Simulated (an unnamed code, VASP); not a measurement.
One calculation of Sb, two programs

Contents of POSCAR:

```
Sb
1.0
    3.1600000000      0.0000000000      0.0000000000
    0.0000000000      3.1600000000      0.0000000000
    0.0000000000      0.0000000000      3.1600000000
Sb
1
Direct
    0.0000000000      0.0000000000      0.0000000000
```

File INCAR.step1:

```
PREC     = Accurate       # precision mode
ENCUT    = 400            # plane-wave cutoff, eV
ISMEAR   = 0              # smearing method
SIGMA    = 0.1            # smearing width, eV
LREAL    = F              # projectors in reciprocal space
LASPH    = T              # aspherical terms in the spheres
NELM     = 300            # most SCF steps
ALGO     = All            # electronic algorithm
ISIF     = 2              # what is computed and relaxed
LWAVE    = T              # write WAVECAR
LCHARG   = F              # write CHGCAR
GGA      = PE             # functional
EDIFF    = 1E-5           # SCF threshold, eV
NBANDS   = 8              # bands
GGA_COMPAT= F            
ISEARCH  = 1            
KPAR     = 4
```

File INCAR.step2:

```
PREC     = Accurate       # precision mode
ENCUT    = 400            # plane-wave cutoff, eV
EDIFF    = 1E-8           # SCF threshold, eV
ISMEAR   = 0              # smearing method
SIGMA    = 0.1            # smearing width, eV
LREAL    = F              # projectors in reciprocal space
LASPH    = T              # aspherical terms in the spheres
NELM     = 300            # most SCF steps
ALGO     = All            # electronic algorithm
ISIF     = 2              # what is computed and relaxed
LWAVE    = F              # write WAVECAR
LCHARG   = F              # write CHGCAR
GGA      = B3             # functional
LHFCALC  = T              # exact exchange
AEXX     = 0.2            # exact-exchange fraction
AGGAX    = 0.72         
AGGAC    = 0.81         
ALDAC    = 0.19         
PRECFOCK = Normal       
IVDW     = 12             # dispersion correction
LEFG     = T            
ISTART   = 1            
NBANDS   = 8              # bands
GGA_COMPAT= F            
ISEARCH  = 1            
KPAR     = 4
```

KPOINTS

```
Automatic mesh
0
Gamma
  5 5 5
```

input.yaml

```yaml
crystal:
  lattice:
    - [3.16, 0.0, 0.0]
    - [0.0, 3.16, 0.0]
    - [0.0, 0.0, 3.16]
  atoms:
    - { symbol: Sb, position: [0.0, 0.0, 0.0] }
hamiltonian:
  xc: b3lyp
  pseudopotentials: { kind: paw, partial_waves: polarizable }
  dispersion: d3bj
kpoints:
  mp_grid: { grid: [5, 5, 5] }
scf:
  occupations: { method: gaussian, width: 0.1 }
output:
  forces: true
  stress: true
  eigenvalues: true
  efg: {}
accuracy: high
basis:
  ecutrho_ratio: 6
```

Alike in both runs: task electric field gradients; functional B3LYP; dispersion D3(BJ); k mesh 5 × 5 × 5; occupations gaussian, width 0.1 eV; no spin polarisation.

|  | VASP | unnamed code |
| --- | --- | --- |
| version | VASP 6.6.1 | unnamed code |
| potentials or method | VASP PAW PBE potentials, release 64 (Sb) | unnamed-code PAW polarizable |
| plane-wave cutoff (eV) | 400 | 420 |
| valence electrons in the cell | 5 | 15 |

```tsv
	VASP	unnamed code	unnamed code less VASP
gap on the k mesh at the Fermi level (eV)	none	none	-
pressure (GPa)	-6.1	-5.6	+0.41
size of Vzz on the site where it differs most (V/Å²)	25.7	0.0	-25.69
```

VASP's potentials were made for PBE, not for B3LYP. A gap of «none» marks a metal or a gap that the smearing closes. VASP's potentials hold 5 valence electrons a cell and the unnamed code's 15, so a difference there can come from the potentials and not from the codes.

The k mesh is coarse, so the values compare programs but aren't converged. Neither program's run includes spin-orbit coupling.

Cost of the runs:

- unnamed code: 11 s of wall time on 1 thread of an Intel Xeon Platinum 8581C (Emerald Rapids), started by `dft run input.yaml --threads 1 --pin off --max-ram 2560MiB --backend cpu --events-out ev --progress --plain --runs-dir out`.

Each run was timed once on a shared host, so it is rough. A time includes anything else that the run computed. The unnamed code was a development build.
